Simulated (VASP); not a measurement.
# Nd2H3 (Fmm2) in VASP: single point with PBE

Aim: the single point of Nd2H3 with PBE.

Everything below comes from runs of VASP 6.6.1. Logs are shortened: lines on timing, memory, paths and dates and some standing lists are left out, and cuts for length are marked.

## 1. The cell of the first run

The structure is orthorhombic, space group Fmm2 (No. 42). The conventional cell has a = 6.944 Å, b = 7.014 Å, c = 8.782 Å, α = 90.00°, β = 90.00°, γ = 90.00°. Nd (site symmetry 2) has 4 H at 2.20 to 2.47 Å within 2.9 Å. H (site symmetry 2) has 2 Nd at 2.20 Å within 2.9 Å. H (site symmetry mm2) has 4 Nd at 2.47 Å and 8 H at 3.30 to 3.31 Å within 3.4 Å.

The cell was generated, and may not be a known phase.

## 2. Single point, PBE

INCAR reads:

```
SYSTEM = Nd2H3
ALGO = Normal
EDIFF = 1E-6
ENCUT = 600
GGA = PE
GGA_COMPAT = .False.
ISIF = 2
ISMEAR = 0
LASPH = .True.
LCHARG = .True.
LELF = .True.
LMAXMIX = 6
LREAL = .False.
LVHAR = .True.
LWAVE = .False.
NBANDS = 24
NELM = 200
PREC = Accurate
SIGMA = 0.2
```

KPOINTS reads:

```
k-points
0
Gamma
  4 4 4
  0 0 0
```

POSCAR reads:

```
Nd2H3
1.0
    0.0000000000      3.5068278015      4.3909225252
    3.4718697864      0.0000000000      4.3909225252
    3.4718697864      3.5068278015      0.0000000000
Nd H
2 3
Direct
    0.6212556990      0.6212556990      0.8787443010
    0.1212556990      0.1212556990      0.3787443010
    0.8712841208      0.8712841208      0.6287158792
    0.3712841208      0.3712841208      0.1287158792
    0.6204220603      0.6204220603      0.3795779397
```

Potentials or basis: VASP PAW PBE potentials, release 64 (Nd, H).

Command:

```sh
$ cat potpaw_PBE.64/Nd/POTCAR potpaw_PBE.64/H/POTCAR > POTCAR
$ mpirun -np 1 vasp_std > vasp.out
```

OUTCAR:

```text
SYSTEM = Nd2H3
   EDIFF = 1E-6
   ENCUT = 600
   GGA = PE
   ISIF = 2
   ISMEAR = 0
   LASPH = .True.
   LREAL = .False.
   NELM = 200
   PREC = Accurate

 ion  position               nearest neighbor table
   1  0.621  0.621  0.879-   4 2.20   3 2.20   2 3.47   2 3.47   2 3.51   2 3.51
   2  0.121  0.121  0.379-   3 2.20   4 2.20   1 3.47   1 3.47   1 3.51   1 3.51
   3  0.871  0.871  0.629-   2 2.20   1 2.20
   4  0.371  0.371  0.129-   1 2.20   2 2.20
   5  0.620  0.620  0.380-

  LATTYP: Found a face centered orthorhombic cell.
 ALAT       =     6.9437395728
 B/A-ratio  =     1.0100689304
 C/A-ratio  =     1.2647140577

  Lattice vectors:

 A1 = (   0.0000000000,   3.5068278015,   4.3909225252)
 A2 = (   3.4718697864,   0.0000000000,   4.3909225252)
 A3 = (   3.4718697864,   3.5068278015,   0.0000000000)

Analysis of symmetry for initial positions (statically):
=====================================================================
 Subroutine PRICEL returns:
 Original cell was already a primitive cell.

 Routine SETGRP: Setting up the symmetry group for a
 face centered orthorhombic supercell.

 Subroutine GETGRP returns: Found  4 space group operations
 (whereof  4 operations were pure point group operations)
 out of a pool of  8 trial point group operations.

The static configuration has the point symmetry C_2v.

Analysis of symmetry for dynamics (positions and initial velocities):
=====================================================================
 Subroutine PRICEL returns:
 Original cell was already a primitive cell.

 Routine SETGRP: Setting up the symmetry group for a
 face centered orthorhombic supercell.

 Subroutine GETGRP returns: Found  4 space group operations
 (whereof  4 operations were pure point group operations)
 out of a pool of  8 trial point group operations.

The dynamic configuration has the point symmetry C_2v.

 Subroutine INISYM returns: Found  4 space group operations
 (whereof  4 operations are pure point group operations),
 and found     1 'primitive' translations

----------------------------------------------------------------------------------------

                                     Primitive cell

  volume of cell :     106.9212

  direct lattice vectors                    reciprocal lattice vectors
     0.000000000  3.506827802  4.390922525    -0.144014618  0.142579000  0.113871287
     3.471869786  0.000000000  4.390922525     0.144014618 -0.142579000  0.113871287
     3.471869786  3.506827802  0.000000000     0.144014618  0.142579000 -0.113871287

  length of vectors
     5.619434300  5.597685275  4.934746300     0.232455698  0.232455698  0.232455698

  position of ions in fractional coordinates (direct lattice)
     0.621255699  0.621255699  0.878744301
     0.121255699  0.121255699  0.378744301
     0.871284121  0.871284121  0.628715879
     0.371284121  0.371284121  0.128715879
     0.620422060  0.620422060  0.379577940

  ion indices of the primitive-cell ions
   primitive index   ion index
                 1           1
                 2           2
                 3           3
                 4           4
                 5           5

----------------------------------------------------------------------------------------

 KPOINTS: k-points

Automatic generation of k-mesh.
 Grid dimensions read from file:
 generate k-points for:    4    4    4

 Generating k-lattice:

  Cartesian coordinates                     Fractional coordinates (reciprocal lattice)
    -0.036003654  0.035644750  0.028467822     0.250000000  0.000000000  0.000000000
     0.036003654 -0.035644750  0.028467822     0.000000000  0.250000000  0.000000000
     0.036003654  0.035644750 -0.028467822     0.000000000  0.000000000  0.250000000

  Length of vectors
     0.058113924  0.058113924  0.058113924

  Shift w.r.t. Gamma in fractional coordinates (k-lattice)
     0.000000000  0.000000000  0.000000000

 Subroutine IBZKPT returns following result:
 ===========================================

 Found     18 irreducible k-points:

 Following reciprocal coordinates:
            Coordinates               Weight
  0.000000  0.000000  0.000000      1.000000
  0.250000  0.000000  0.000000      8.000000
  0.500000  0.000000  0.000000      4.000000
  0.250000  0.250000  0.000000      2.000000
  0.500000  0.250000  0.000000      8.000000
 -0.250000  0.250000  0.000000      4.000000
[... 10 lines left out ...]
 -0.250000  0.250000  0.500000      2.000000
  0.000000  0.500000  0.500000      1.000000
   k-points           NKPTS =     18   k-points in BZ     NKDIM =     18   number of bands    NBANDS=     24
   number of dos      NEDOS =    301   number of ions     NIONS =      5
   total plane-waves  NPLWV =  92160
   dimension x,y,z NGX =    48 NGY =   48 NGZ =   40
   dimension x,y,z NGXF=    96 NGYF=   96 NGZF=   80
   ions per type =               2   3
   NGX,Y,Z   is equivalent  to a cutoff of  14.20, 14.26, 13.48 a.u.
   NGXF,Y,Z  is equivalent  to a cutoff of  28.40, 28.51, 26.95 a.u.
 SYSTEM =  Nd2H3
   PREC   = accura    normal or accurate (medium, high low for compatibility)
   ISTART =      0    job   : 0-new  1-cont  2-samecut
   ICHARG =      2    charge: 1-file 2-atom 10-const
   ISPIN  =      1    spin polarized calculation?
   LNONCOLLINEAR =      F non collinear calculations
   LSORBIT =      F    spin-orbit coupling
   LASPH  =      T    aspherical Exc in radial PAW
   ENCUT  =  600.0 eV  44.10 Ry    6.64 a.u.  11.22 11.18  9.86*2*pi/ulx,y,z
   NELM   =    200;   NELMIN=  2; NELMDL= -5     # of ELM steps
   EDIFF  = 0.1E-05   stopping-criterion for ELM
   LREAL  =      F    real-space projection
   EDIFFG = 0.1E-04   stopping-criterion for IOM
   NSW    =      0    number of steps for IOM
   IBRION =     -1    ionic relax: 0-MD 1-quasi-New 2-CG
   NFREE  =      0    steps in history (QN), initial steepest desc. (CG)
   ISIF   =      2    stress and relaxation
   ISYM   =      2    0-nonsym 1-usesym 2-fastsym
   POTIM  = 0.5000    time-step for ionic-motion
   TEBEG  =    0.0;   TEEND  =   0.0 temperature during run
   PSTRESS=    0.0 pullay stress
   NELECT =      31.0000    total number of electrons
   NUPDOWN=      -1.0000    fix difference up-down
   EMIN   =  10.00;   EMAX   =-10.00  energy-range for DOS
   EFERMI =   0.00;   METHOD = LEGACY
   ISMEAR =     0;   SIGMA  =   0.20  broadening in eV -4-tet -1-fermi 0-gaus
   EFERMI_NEDOS =   21; number of points for ismear=-14 and -15
   IALGO  =     38    algorithm
   IMIX   =      4    mixing-type and parameters
     AMIX     =   0.40;   BMIX     =  1.00
     AMIX_MAG =   1.60;   BMIX_MAG =  1.00
  volume/ion in A,a.u.               =      21.38       144.31
  Fermi-wavevector in a.u.,A,eV,Ry     =   1.083530  2.047574 15.973740  1.174037
  Thomas-Fermi vector in A             =   2.219598
   LORBIT       =      0    0 simple, 1 ext, 2 COOP (PROOUT), +10 PAW based schemes
   GGA     = PE    functional components
   LHFCALC =     F    Hartree Fock is set to
   AEXX    =    0.0000 exact exchange contribution
   IVDW    =     0    specifies the selected vdW correction
   LEPSILON=     F    determine dielectric tensor
   LRPA    =     F    only Hartree local field effects (RPA)
 non-spin polarized calculation
 Gauss-broadening in eV      SIGMA  =   0.20
  energy-cutoff  :      600.00
  volume of cell :      106.92
 maximum number of plane-waves:      3580
 NGX is ok and might be reduce to    48

 number of electron      31.0000001 magnetization

 Free energy of the ion-electron system (eV)
  ---------------------------------------------------
  ext. energy  EPLUGINS =         0.00000000
  ---------------------------------------------------
  free energy    TOTEN  =       -19.18106210 eV

  energy without entropy =      -18.23506175  energy(sigma->0) =      -18.70806193

 E-fermi :   2.1376     XC(G=0):  -8.3842

 val. band max:        2.1355998426   @ k =   0.0000   0.5000   0.5000
 cond. band min:       2.1459801873   @ k =  -0.2500   0.2500   0.0000
 fundamental gap:      0.0103803447
 Fermi energy:         2.1375893578

 k-point     1 :       0.0000    0.0000    0.0000
  band No.  band energies     occupation
      1     -35.1132      2.00000
      2     -34.9504      2.00000
      3     -16.7911      2.00000
      4     -16.7517      2.00000
      5     -16.2995      2.00000
      6     -16.2940      2.00000
[... 16 lines left out ...]
     23       2.3811      0.08505
     24       2.3991      0.06440

 k-point     2 :       0.2500    0.0000    0.0000
  band No.  band energies     occupation
      1     -35.0892      2.00000
      2     -34.9740      2.00000
      3     -16.6972      2.00000
      4     -16.6616      2.00000
      5     -16.3026      2.00000
      6     -16.2981      2.00000
[... 16 lines left out ...]
     23       2.3621      0.11236
     24       2.3859      0.07914

 k-point     3 :       0.5000    0.0000    0.0000
  band No.  band energies     occupation
      1     -35.0317      2.00000
      2     -35.0311      2.00000
      3     -16.4864      2.00000
      4     -16.4236      2.00000
      5     -16.4205      2.00000
      6     -16.3941      2.00000
[... 16 lines left out ...]
     23       2.3098      0.22338
     24       2.3574      0.12013

 k-point     4 :       0.2500    0.2500    0.0000
  band No.  band energies     occupation
      1     -35.1099      2.00000
      2     -34.9534      2.00000
      3     -16.7970      2.00000
      4     -16.7575      2.00000
      5     -16.4086      2.00000
      6     -16.2019      2.00000
[... 16 lines left out ...]
     23       2.3742      0.09437
     24       2.3905      0.07376

 k-point     5 :       0.5000    0.2500    0.0000
  band No.  band energies     occupation
      1     -35.0845      2.00000
      2     -34.9784      2.00000
      3     -16.7054      2.00000
      4     -16.6696      2.00000
      5     -16.4509      2.00000
      6     -16.1632      2.00000
[... 16 lines left out ...]
     23       2.3557      0.12296
     24       2.3925      0.07151

 k-point     6 :      -0.2500    0.2500    0.0000
  band No.  band energies     occupation
      1     -35.0346      2.00000
      2     -35.0282      2.00000
      3     -16.4868      2.00000
      4     -16.4243      2.00000
      5     -16.4199      2.00000
      6     -16.4022      2.00000
[... 16 lines left out ...]
     23       2.2950      0.26560
     24       2.3613      0.11363
[... 217 lines left out ...]
 k-point    15 :       0.5000   -0.2500    0.2500
  band No.  band energies     occupation
      1     -35.0648      2.00000
      2     -34.9974      2.00000
      3     -16.8518      2.00000
      4     -16.4839      2.00000
      5     -16.4542      2.00000
      6     -16.3740      2.00000
[... 16 lines left out ...]
     23       2.3909      0.07326
     24       2.3960      0.06765

 k-point    16 :       0.5000    0.0000    0.5000
  band No.  band energies     occupation
      1     -35.0377      2.00000
      2     -35.0225      2.00000
      3     -16.9908      2.00000
      4     -16.8851      2.00000
      5     -16.3936      2.00000
      6     -16.2041      2.00000
[... 16 lines left out ...]
     23       2.4014      0.06210
     24       2.4061      0.05762

 k-point    17 :      -0.2500    0.2500    0.5000
  band No.  band energies     occupation
      1     -35.0345      2.00000
      2     -35.0257      2.00000
      3     -16.9921      2.00000
      4     -16.8837      2.00000
      5     -16.3055      2.00000
      6     -16.2959      2.00000
[... 16 lines left out ...]
     23       2.3685      0.10252
     24       2.4004      0.06312

 k-point    18 :       0.0000    0.5000    0.5000
  band No.  band energies     occupation
      1     -35.0313      2.00000
      2     -35.0289      2.00000
      3     -16.9944      2.00000
      4     -16.8815      2.00000
      5     -16.4036      2.00000
      6     -16.1949      2.00000
[... 16 lines left out ...]
     23       2.4074      0.05642
     24       2.4117      0.05259

------------------------ aborting loop because EDIFF is reached ----------------------------------------

  FORCE on cell =-STRESS in cart. coord.  units (eV):
  Direction    XX          YY          ZZ          XY          YZ          ZX
  --------------------------------------------------------------------------------------
  -------------------------------------------------------------------------------------
  Total       -1.9027159     -1.9797119     -1.8731098      0.0000000      0.0000000      0.0000000
  in kB      -28.5115539    -29.6653126    -28.0679163      0.0000000      0.0000000      0.0000000
  external PRESSURE =     -28.7482609 kB  Pullay stress =       0.0000000 kB

 VOLUME and BASIS-vectors are now :
 -----------------------------------------------------------------------------
  energy-cutoff  :      600.00
  volume of cell :      106.92
      direct lattice vectors                 reciprocal lattice vectors
     0.000000000  3.506827802  4.390922525    -0.144014618  0.142579000  0.113871287
     3.471869786  0.000000000  4.390922525     0.144014618 -0.142579000  0.113871287
     3.471869786  3.506827802  0.000000000     0.144014618  0.142579000 -0.113871287

 POSITION                                       TOTAL-FORCE (eV/Angst)
 -----------------------------------------------------------------------------------
      5.20780      5.26024      5.45577         0.000000     -0.000000     -0.001404
      1.73593      1.75341      1.06485         0.000000      0.000000     -0.001404
      5.20780      5.26024      7.65148        -0.000000      0.000000     -0.001749
      1.73593      1.75341      3.26056         0.000000     -0.000000     -0.001749
      3.47187      3.50683      5.44845         0.000000      0.000000      0.006307
 -----------------------------------------------------------------------------------
    total drift:                                0.000005      0.000005     -0.000334

  FREE ENERGIE OF THE ION-ELECTRON SYSTEM (eV)
  ---------------------------------------------------
  free  energy   TOTEN  =       -19.1810621027 eV

  energy  without entropy=      -18.2350617493  energy(sigma->0) =      -18.70806193
```

Wall time 9.5 min (1 thread of Intel Xeon (Emerald Rapids), shared host); peak memory 0.33 GiB.

Results:

- Free energy: -19.1811 eV
- Pressure: -2.9 GPa
- Largest force: 0.006 eV/Å
- Band gap on the k mesh: zero (an odd number of electrons rules out a gap without spin polarisation)

Forces on the atoms (eV/Å):
```
Nd   0.000  0.000 -0.001
Nd   0.000  0.000 -0.001
H    0.000  0.000 -0.002
H    0.000  0.000 -0.002
H    0.000  0.000  0.006
```

Stress tensor (GPa, compression positive):
```
-2.85  0.00  0.00
 0.00 -2.97  0.00
 0.00  0.00 -2.81
```

Caveat: the k points lie up to 0.37 Å⁻¹ apart, too coarse for converged energies and pressures of a metal; the highest band is partly filled, so the run has too few bands; spin-orbit coupling is left out, which moves the levels of the heavy elements; an odd number of electrons without spin polarisation forces a metal; a magnetic or distorted state may lie lower; semilocal functionals describe open f shells poorly, which spoils levels, moments and volumes. Spin polarisation is off, so any magnetic state and its effect on volume and gap are missing.
